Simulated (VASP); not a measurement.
**Pb: single point with PBE**

The system is Pb, a sheet with vacuum.

```
Pb
1.0
     5.19448    0.00000    0.00000
    -2.59724    4.49856    0.00000
     0.00000    0.00000   23.80000
Pb
2
Direct
  0.33333 0.66667 0.29412
  0.66667 0.33333 0.29412
```

The cell was generated, and may not be a known phase.

```json
{"Program": "VASP 6.6.1", "Task": "single point", "Functional": "PBE", "Potentials or basis": "VASP PAW PBE potentials, release 64 (Pb_d)", "Cutoff": "400 eV", "k mesh": "6 × 6 × 1", "Occupations": "gaussian, width 0.1 eV", "Spin": "no spin polarisation", "Dipole correction": "yes", "Further INCAR settings": "ALGO = Normal; EDIFF = 1e-06; NBANDS = 21; NELMDL = -8"}
```

```
Band gap on the k mesh          : zero (bands 14 and 15 overlap by 1.24 eV)
Work function of the upper face : 4.32 eV
Work function of the lower face : 4.32 eV
```

Levels at points of the mesh, in eV from the Fermi level:
```csv
k point,band 10,band 11,band 12,band 13,band 14,band 15,band 16,band 17,band 18,band 19
"(0.00, 0.00, 0.00)",-16.68,-10.09,-4.92,-1.23,-0.60,-0.60,3.09,3.09,3.20,3.71
"(0.50, 0.00, 0.00)",-16.55,-8.92,-7.57,-1.62,0.01,0.05,1.26,4.94,5.27,5.37
```

Wall time 85 s on 1 thread of Intel Xeon 8481C, with other jobs on the host, peak memory 0.46 GiB.

Caveat: spin-orbit coupling is left out, which moves the levels of the heavy elements.
